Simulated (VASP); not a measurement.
A run of VASP 6.6.1 is set up as follows.

INCAR

```
ALGO = Normal
DIPOL = 0.5 0.5 0.500
EDIFF = 1E-7
ENCUT = 520
GGA = PE
IDIPOL = 3
ISIF = 2
ISMEAR = 0
IVDW = 12
LASPH = T
LCHARG = F
LDIPOL = T
LREAL = F
LWAVE = F
NBANDS = 56
NELM = 60
PREC = Accurate
SIGMA = 0.1
```

Contents of KPOINTS:

```
k-points
0
Gamma
  12 12 1
```

File POSCAR:

```
PtSe2
1.0
    3.7714571387      0.0000000000      0.0000000000
   -1.8857285693      3.2661776914      0.0000000000
    0.0000000000      0.0000000000     60.0613416738
Se Pt
8 4
Direct
    0.6666666667      0.3333333333      0.3582226907
    0.3333333333      0.6666666667      0.4008582727
    0.6666666667      0.3333333333      0.4385290362
    0.3333333333      0.6666666667      0.4811646183
    0.6666666667      0.3333333333      0.5188353817
    0.3333333333      0.6666666667      0.5614709638
    0.6666666667      0.3333333333      0.5991417273
    0.3333333333      0.6666666667      0.6417773093
    0.0000000000      0.0000000000      0.3795404817
    0.0000000000      0.0000000000      0.4598468272
    0.0000000000      0.0000000000      0.5401531728
    0.0000000000      0.0000000000      0.6204595183
```

Potentials or basis: VASP PAW PBE potentials, release 64 (Se, Pt).

The run is started by

```sh
$ cat potpaw_PBE.64/Se/POTCAR potpaw_PBE.64/Pt/POTCAR > POTCAR
$ mpirun -np 1 vasp_std > vasp.out
```

(1) What does it give for the largest force?

(2) Estimate the band gap on the k mesh.

Results:

(1) 0.240 eV/Å.

(2) zero (bands 44 and 45 overlap by 0.27 eV).

Caveat: the cell differs from its parent crystal (a layer taken out of the bulk); spin-orbit coupling is left out, which moves the levels of the heavy elements.

Run time: the PBE+D3(BJ) single point behind this (12 atoms in its input) took 40 min (wall time) on one MPI rank of Intel Xeon Platinum 8488C (Sapphire Rapids). The host was shared, so the time is rough.
